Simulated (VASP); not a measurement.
GaSb:

```
CELL_PARAMETERS angstrom
0.00000 3.06860 3.06860
3.06860 0.00000 3.06860
3.06860 3.06860 0.00000
ATOMIC_POSITIONS crystal
Ga 0.00000 0.00000 0.00000
Sb 0.25000 0.25000 0.25000
```

```yaml
Program: VASP 6.6.1
Task: relaxation of cell and atoms
Functional: PBE
Potentials_or_basis: VASP PAW PBE potentials, release 64 (Ga_d, Sb)
Cutoff: 500 eV
k_mesh: 12 × 12 × 12
Occupations: gaussian, width 0.1 eV
Spin: no spin polarisation
```

At the start: pressure 1.9 GPa; volume 28.89 Å³/atom.

Question: Where does the relaxation end?

Answer: Over 12 steps the energy falls by 6.5 meV/atom and the volume is 30.02 Å³/atom (+3.9 %); space group F-43m (No. 216, to 0.1 Å) before and after.

The path:
```csv
step,energy change (eV),largest force (eV/Å),pressure (GPa),volume (Å³)
1,0.0000,0.0000,1.90,57.79
2,-0.0120,0.0000,-0.46,60.70
3,-0.0129,0.0000,-0.02,60.05
4,-0.0129,0.0000,0.06,60.01
5,-0.0129,0.0000,0.03,60.01
6,-0.0129,0.0000,0.03,60.01
7,-0.0129,0.0000,0.03,60.01
8,-0.0129,0.0000,0.03,60.01
9,-0.0129,0.0000,0.03,60.02
10,-0.0129,0.0000,0.03,60.02
11,-0.0129,0.0000,0.02,60.03
12,-0.0129,0.0000,0.00,60.04
```

Final structure:
```
Ga Sb
1.0
     0.00000    3.10792    3.10792
     3.10792    0.00000    3.10792
     3.10792    3.10792    0.00000
Ga Sb
1 1
Direct
  0.00000 0.00000 0.00000
  0.25000 0.25000 0.25000
```

Run time: the PBE cell relaxation behind this (2 atoms in its input) took 2.9 min on one MPI rank of Intel Xeon 8481C. Launch command: `mpirun -np 1 vasp_std > vasp.out`. The host was shared with other jobs, which can slow a run.
